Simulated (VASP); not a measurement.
# ZrPS (P4/nmm) in VASP: settings compared, part 2 of 2

VASP 6.6.1.

### Step 3. Single point, PBE

The input, INCAR:

```
SYSTEM = ZrPS
PREC     = Accurate       ! precision mode
ENCUT    = 500            ! plane-wave cutoff, eV
EDIFF    = 1E-6           ! SCF threshold, eV
ISMEAR   = 1              ! smearing method
SIGMA    = 0.059          ! smearing width, eV
LREAL    = .FALSE.        ! projectors in reciprocal space
LASPH    = .TRUE.         ! aspherical terms in the spheres
NELM     = 120            ! most SCF steps
ALGO     = Normal         ! electronic algorithm
ISIF     = 2              ! what is computed and relaxed
LWAVE    = .FALSE.        ! write WAVECAR
LCHARG   = .FALSE.        ! write CHGCAR
GGA      = PE             ! functional
NBANDS   = 32             ! bands
GGA_COMPAT= .FALSE.
```

The input, KPOINTS:

```
Automatic mesh
0
G
  7 7 3
  0 0 0
```

The input, POSCAR:

```
ZrPS
1.0
    3.6395530000      0.0000000000      0.0000000000
    0.0000000000      3.6395530000      0.0000000000
    0.0000000000      0.0000000000      8.2735760000
P S Zr
2 2 2
Direct
    0.0000000000      0.0000000000      0.0000000000
    0.5000000000      0.5000000000      0.0000000000
    0.0000000000      0.5000000000      0.6220000000
    0.5000000000      0.0000000000      0.3780000000
    0.0000000000      0.5000000000      0.2710000000
    0.5000000000      0.0000000000      0.7290000000
```

Potentials or basis: VASP PAW PBE potentials, release 64 (P, S, Zr_sv).

The run is started by

```sh
> cat potpaw_PBE.64/P/POTCAR potpaw_PBE.64/S/POTCAR potpaw_PBE.64/Zr_sv/POTCAR > POTCAR
> mpirun -np 1 vasp_std > vasp.out
```

OUTCAR:

```text
SYSTEM = ZrPS
   PREC = Accurate
   ENCUT = 500
   EDIFF = 1E-6
   ISMEAR = 1
   LREAL = .FALSE.
   LASPH = .TRUE.
   NELM = 120
   ISIF = 2
   GGA = PE

 ion  position               nearest neighbor table
   1  0.000  0.000  0.000-   2 2.57   2 2.57   2 2.57   2 2.57   5 2.89   6 2.89   6 2.89   5 2.89

   2  0.500  0.500  0.000-   1 2.57   1 2.57   1 2.57   1 2.57   6 2.89   6 2.89   5 2.89   5 2.89

   3  0.000  0.500  0.622-   6 2.72   6 2.72   6 2.72   6 2.72   5 2.90
   4  0.500  0.000  0.378-   5 2.72   5 2.72   5 2.72   5 2.72   6 2.90
   5  0.000  0.500  0.271-   4 2.72   4 2.72   4 2.72   4 2.72   2 2.89   2 2.89   1 2.89   1 2.89
                             3 2.90
   6  0.500  0.000  0.729-   3 2.72   3 2.72   3 2.72   3 2.72   2 2.89   1 2.89   1 2.89   2 2.89
                             4 2.90

  LATTYP: Found a simple tetragonal cell.
 ALAT       =     3.6395530000
 C/A-ratio  =     2.2732395984

  Lattice vectors:

 A1 = (   3.6395530000,   0.0000000000,   0.0000000000)
 A2 = (   0.0000000000,   3.6395530000,   0.0000000000)
 A3 = (   0.0000000000,   0.0000000000,   8.2735760000)

Analysis of symmetry for initial positions (statically):
=====================================================================
 Subroutine PRICEL returns:
 Original cell was already a primitive cell.

 Routine SETGRP: Setting up the symmetry group for a
 simple tetragonal supercell.

 Subroutine GETGRP returns: Found 16 space group operations
 (whereof  8 operations were pure point group operations)
 out of a pool of 16 trial point group operations.

The static configuration has the point symmetry D_2d.
 The point group associated with its full space group is D_4h.

Analysis of symmetry for dynamics (positions and initial velocities):
=====================================================================
 Subroutine PRICEL returns:
 Original cell was already a primitive cell.

 Routine SETGRP: Setting up the symmetry group for a
 simple tetragonal supercell.

 Subroutine GETGRP returns: Found 16 space group operations
 (whereof  8 operations were pure point group operations)
 out of a pool of 16 trial point group operations.

The dynamic configuration has the point symmetry D_2d.
 The point group associated with its full space group is D_4h.

 Subroutine INISYM returns: Found 16 space group operations
 (whereof  8 operations are pure point group operations),
 and found     1 'primitive' translations

----------------------------------------------------------------------------------------

                                     Primitive cell

  volume of cell :     109.5947

  direct lattice vectors                    reciprocal lattice vectors
     3.639553000  0.000000000  0.000000000     0.274759016  0.000000000  0.000000000
     0.000000000  3.639553000  0.000000000     0.000000000  0.274759016  0.000000000
     0.000000000  0.000000000  8.273576000     0.000000000  0.000000000  0.120866721

  length of vectors
     3.639553000  3.639553000  8.273576000     0.274759016  0.274759016  0.120866721

  position of ions in fractional coordinates (direct lattice)
     0.000000000  0.000000000  0.000000000
     0.500000000  0.500000000  0.000000000
     0.000000000  0.500000000  0.622000000
     0.500000000  0.000000000  0.378000000
[... 40 lines left out ...]
  0.000000  0.000000  0.000000      1.000000
  0.142857  0.000000  0.000000      4.000000
  0.285714  0.000000  0.000000      4.000000
  0.428571  0.000000  0.000000      4.000000
  0.142857  0.142857  0.000000      4.000000
  0.285714  0.142857  0.000000      8.000000
[... 12 lines left out ...]
  0.428571  0.285714  0.333333     16.000000
  0.428571  0.428571  0.333333      8.000000
   k-points           NKPTS =     20   k-points in BZ     NKDIM =     20   number of bands    NBANDS=     32
   number of dos      NEDOS =    301   number of ions     NIONS =      6
   total plane-waves  NPLWV =  47040
   dimension x,y,z NGX =    28 NGY =   28 NGZ =   60
   dimension x,y,z NGXF=    56 NGYF=   56 NGZF=  120
   ions per type =               2   2   2
   NGX,Y,Z   is equivalent  to a cutoff of  12.79, 12.79, 12.06 a.u.
   NGXF,Y,Z  is equivalent  to a cutoff of  25.58, 25.58, 24.11 a.u.
 SYSTEM =  ZrPS
   PREC   = accura    normal or accurate (medium, high low for compatibility)
   ISTART =      0    job   : 0-new  1-cont  2-samecut
   ICHARG =      2    charge: 1-file 2-atom 10-const
   ISPIN  =      1    spin polarized calculation?
   LNONCOLLINEAR =      F non collinear calculations
   LSORBIT =      F    spin-orbit coupling
   LASPH  =      T    aspherical Exc in radial PAW
   ENCUT  =  500.0 eV  36.75 Ry    6.06 a.u.   6.64  6.64 15.08*2*pi/ulx,y,z
   NELM   =    120;   NELMIN=  2; NELMDL= -5     # of ELM steps
   EDIFF  = 0.1E-05   stopping-criterion for ELM
   LREAL  =      F    real-space projection
   EDIFFG = 0.1E-04   stopping-criterion for IOM
   NSW    =      0    number of steps for IOM
   IBRION =     -1    ionic relax: 0-MD 1-quasi-New 2-CG
   NFREE  =      0    steps in history (QN), initial steepest desc. (CG)
   ISIF   =      2    stress and relaxation
   ISYM   =      2    0-nonsym 1-usesym 2-fastsym
   POTIM  = 0.5000    time-step for ionic-motion
   TEBEG  =    0.0;   TEEND  =   0.0 temperature during run
   PSTRESS=    0.0 pullay stress
   NELECT =      46.0000    total number of electrons
   NUPDOWN=      -1.0000    fix difference up-down
   EMIN   =  10.00;   EMAX   =-10.00  energy-range for DOS
   EFERMI =   0.00;   METHOD = LEGACY
   ISMEAR =     1;   SIGMA  =   0.06  broadening in eV -4-tet -1-fermi 0-gaus
   EFERMI_NEDOS =   21; number of points for ismear=-14 and -15
   IALGO  =     38    algorithm
   IMIX   =      4    mixing-type and parameters
     AMIX     =   0.40;   BMIX     =  1.00
     AMIX_MAG =   1.60;   BMIX_MAG =  1.00
  volume/ion in A,a.u.               =      18.27       123.26
  Fermi-wavevector in a.u.,A,eV,Ry     =   1.225738  2.316309 20.441851  1.502434
  Thomas-Fermi vector in A             =   2.360765
   LORBIT       =      0    0 simple, 1 ext, 2 COOP (PROOUT), +10 PAW based schemes
   GGA     = PE    functional components
   LHFCALC =     F    Hartree Fock is set to
   AEXX    =    0.0000 exact exchange contribution
   IVDW    =     0    specifies the selected vdW correction
   LEPSILON=     F    determine dielectric tensor
   LRPA    =     F    only Hartree local field effects (RPA)
 non-spin polarized calculation
 Methfessel and Paxton  Order N= 1 SIGMA  =   0.06
  energy-cutoff  :      500.00
  volume of cell :      109.59
 maximum number of plane-waves:      2797
 NGX is ok and might be reduce to    28

 number of electron      46.0000006 magnetization

 Free energy of the ion-electron system (eV)
  ---------------------------------------------------
  ext. energy  EPLUGINS =         0.00000000
  ---------------------------------------------------
  free energy    TOTEN  =       -43.09128576 eV

  energy without entropy =      -43.08992241  energy(sigma->0) =      -43.09083131

 E-fermi :   9.4415     XC(G=0): -10.9581

 val. band max:        9.4386443636   @ k =   0.1429   0.0000   0.0000
 cond. band min:       9.4507306916   @ k =   0.1429   0.0000   0.0000
 fundamental gap:      0.0120863280
 Fermi energy:         9.4415376966

 k-point     1 :       0.0000    0.0000    0.0000
  band No.  band energies     occupation
      1     -41.0475      2.00000
      2     -41.0465      2.00000
      3     -19.1121      2.00000
      4     -19.0730      2.00000
      5     -18.9744      2.00000
      6     -18.9744      2.00000
[... 689 lines left out ...]
     31      13.0011      0.00000
     32      13.1676      0.00000

------------------------ aborting loop because EDIFF is reached ----------------------------------------

  FORCE on cell =-STRESS in cart. coord.  units (eV):
  Direction    XX          YY          ZZ          XY          YZ          ZX
  --------------------------------------------------------------------------------------
  -------------------------------------------------------------------------------------
  Total       -3.7880491     -3.7880491     -9.3185496      0.0000000      0.0000000      0.0000000
  in kB      -55.3779439    -55.3779439   -136.2289926      0.0000000      0.0000000      0.0000000
  external PRESSURE =     -82.3282934 kB  Pullay stress =       0.0000000 kB

 VOLUME and BASIS-vectors are now :
 -----------------------------------------------------------------------------
  energy-cutoff  :      500.00
  volume of cell :      109.59
      direct lattice vectors                 reciprocal lattice vectors
     3.639553000  0.000000000  0.000000000     0.274759016  0.000000000  0.000000000
     0.000000000  3.639553000  0.000000000     0.000000000  0.274759016  0.000000000
     0.000000000  0.000000000  8.273576000     0.000000000  0.000000000  0.120866721

 POSITION                                       TOTAL-FORCE (eV/Angst)
 -----------------------------------------------------------------------------------
      0.00000      0.00000      0.00000        -0.000000      0.000000      0.000000
      1.81978      1.81978      0.00000         0.000000     -0.000000      0.000000
      0.00000      1.81978      5.14616        -0.000000      0.000000      0.043441
      1.81978      0.00000      3.12741         0.000000      0.000000     -0.043441
      0.00000      1.81978      2.24214        -0.000000      0.000000     -1.581605
      1.81978      0.00000      6.03144        -0.000000      0.000000      1.581605
 -----------------------------------------------------------------------------------
    total drift:                                0.000000      0.000000     -0.000000

  FREE ENERGIE OF THE ION-ELECTRON SYSTEM (eV)
  ---------------------------------------------------
  free  energy   TOTEN  =       -43.0912857557 eV

  energy  without entropy=      -43.0899224060  energy(sigma->0) =      -43.09083131
```

Run time: 52 s. Hardware: 1 thread of Intel Xeon 8481C, shared host; peak memory 0.23 GiB.

Results:

* Free energy: -43.0913 eV
* Pressure: -8.2 GPa
* Largest force: 1.582 eV/Å
* Band gap on the k mesh: zero (bands 23 and 24 overlap by 1.49 eV)

Forces in eV/Å, atoms in the order of the input:
```
P    0.000  0.000  0.000
P    0.000  0.000  0.000
S    0.000  0.000  0.043
S    0.000  0.000 -0.043
Zr   0.000  0.000 -1.582
Zr   0.000  0.000  1.582
```

Caveat: the stress differs along the axes, from -14 to -6 GPa; forces of over 1 eV/Å act on the atoms, so gaps and moduli don't describe the material at rest.

The gap in the log of VASP goes by the Fermi energy; the results here count the filled bands.